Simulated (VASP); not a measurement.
Runs of VASP 6.6.1 on TlCl. The structure is that of space group Pm-3m (No. 221), or close to it. The cells are those of the table. 

| cell | gap on the mesh (eV) | pressure (GPa) |
| --- | --- | --- |
| a = 3.834 Å, 2 atoms | (b) | 0.4 |
| a = 3.956 Å, 2 atoms | 2.30 | -1.7 |
| a = 3.878 Å, 2 atoms | 2.17 | 2.5 |
| a = 3.796 Å, 2 atoms | (a) | 0.7 |
| a = 4.044 Å, 2 atoms | (c) | 1.2 |
| a = 3.838 Å, 2 atoms | 2.09 | 0.4 |
| a = 3.918 Å, 2 atoms | 2.24 | -0.1 |
| a = 3.995 Å, 2 atoms | 2.35 | -1.1 |

Alike in all rows: task single point; level PBE+D3(BJ); potentials or basis VASP PAW PBE potentials, release 64 (Tl_d, Cl); no spin polarisation; k mesh 8 × 8 × 8; cutoff (eV) 500; smearing gaussian 0.02 eV.

**Question.** Fill in the values left out.

**Answer.** (a) 2.01; (b) 2.08; (c) 2.42.

Caveats: spin-orbit coupling is left out, which moves the levels of the heavy elements.

A k mesh can miss the band edges, and the runs leave out spin-orbit coupling on Tl.

Timing: 6 timed runs behind this (PBE+D3(BJ) single point; inputs of 2 atoms) took 12 to 18 s of wall time each (median 14 s), on one MPI rank of Intel Xeon Platinum 8488C (Sapphire Rapids). Launch command: `mpirun -np 1 vasp_std > vasp.out`. The hosts were shared, so the times are rough.
